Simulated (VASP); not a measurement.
Set up this calculation in VASP 6.6.1, as the native input.

```
Task                   : single point
Functional             : PBE
Potentials or basis    : VASP PAW PBE potentials, release 64 (Cd)
Cutoff                 : 520 eV
k mesh                 : 18 × 18 × 8
Occupations            : gaussian, width 0.15 eV
Spin                   : no spin polarisation
Dipole correction      : no
Further INCAR settings : ALGO = Fast; EDIFF = 1e-07; NBANDS = 19
```

The structure of Cd lies in POSCAR:

```
Cd
1.0
    2.9788725081      0.0000000000      0.0000000000
   -1.4894362540      2.5797792666      0.0000000000
    0.0000000000      0.0000000000      5.6176500000
Cd
2
Direct
    0.4496223523      0.8992447045      0.1965968866
    0.6666666667      0.3333333333      0.7500000000
```

This cell differs from its parent crystal: atom 1 (Cd) moved by (+0.600, -0.300) A along y and z.

One way to write it, as run:

INCAR

```
SYSTEM = Cd
  ALGO = Fast
  EDIFF = 1E-7
  ENCUT = 520
  GGA = PE
  ISIF = 2
  ISMEAR = 0
  LASPH = .True.
  LCHARG = .False.
  LREAL = .False.
  LWAVE = .False.
  NBANDS = 19
  NELM = 60
  PREC = Accurate
  SIGMA = 0.15
```

KPOINTS

```
k-points
0
Gamma
  18 18 8
  0 0 0
```

Potentials or basis: VASP PAW PBE potentials, release 64 (Cd).

Launch:

```sh
$ cat potpaw_PBE.64/Cd/POTCAR > POTCAR
$ mpirun -np 1 vasp_std > vasp.out
```

It gave:

| Item | Value |
| --- | --- |
| Pressure | 6.6 GPa |
| Largest force | 1.136 eV/Å |
| Band gap on the k mesh | zero (bands 12 and 13 overlap by 4.58 eV) |

Caveat: the cell differs from its parent crystal (atom 1 (Cd) moved by (+0.600, -0.300) A along y and z); the cell stands under pressure; forces of over 1 eV/Å act on the atoms, so gaps and moduli don't describe the material at rest.

Wall time 8 min on 1 thread of AMD EPYC 7R43 64-Core Processor (Zen 3) (shared host), peak memory 0.48 GiB.
